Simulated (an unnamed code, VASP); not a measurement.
## NaH6: VASP beside the unnamed code

```
Na H
1.0
     4.03352    0.00000    0.00000
     0.00000    4.03352    0.00000
     0.00000    0.00000    4.03352
Na H
1 6
Direct
  0.50000 0.50000 0.50000
  0.00000 0.00000 0.39917
  0.00000 0.00000 0.60083
  0.39917 0.00000 0.00000
  0.60083 0.00000 0.00000
  0.00000 0.39917 0.00000
  0.00000 0.60083 0.00000
```

Change from the starting cell: species swapped into the SmB6 type (Pm-3m, No. 221).

Alike in both runs: functional PBE; k mesh 10 × 10 × 10; occupations gaussian, width 0.1 eV; no spin polarisation.

The unnamed code relaxed the structure, and its values are those at the end. VASP's run is a single point on that final structure, the one shown.

|  | VASP | unnamed code |
| --- | --- | --- |
| version | VASP 6.6.1 | unnamed code |
| potentials or method | VASP PAW PBE potentials, release 64 (Na_pv, H) | scalar-relativistic, plane waves, PAW |
| plane-wave cutoff (eV) | 500 | 420 |
| valence electrons in the cell | 13 | 15 |

|  | VASP | unnamed code | unnamed code less VASP |
| --- | --- | --- | --- |
| gap on the k mesh at the Fermi level (eV) | none | none | - |
| pressure (GPa) | -0.2 | 0.0 | +0.26 |
| rms of the force components (eV/Å) | 0.003 | 0.000 | -0.0030 |

A gap of «none» marks a metal or a gap that the smearing closes. VASP's potentials hold 13 valence electrons a cell and the unnamed code's 15, so a difference there can come from the potentials and not from the codes.

Cost of the runs:

- unnamed code: 5.2 s of wall time on 1 thread of an Arm Neoverse V2, started by `dft run input.yaml --threads 1 --pin off --max-ram 2048MiB --backend cpu --events-out ev --progress --plain --runs-dir out`.

Each run was timed once on a host shared with other jobs, which can slow it. The unnamed code's time covers its whole relaxation, of 2 steps. The unnamed code was a development build.
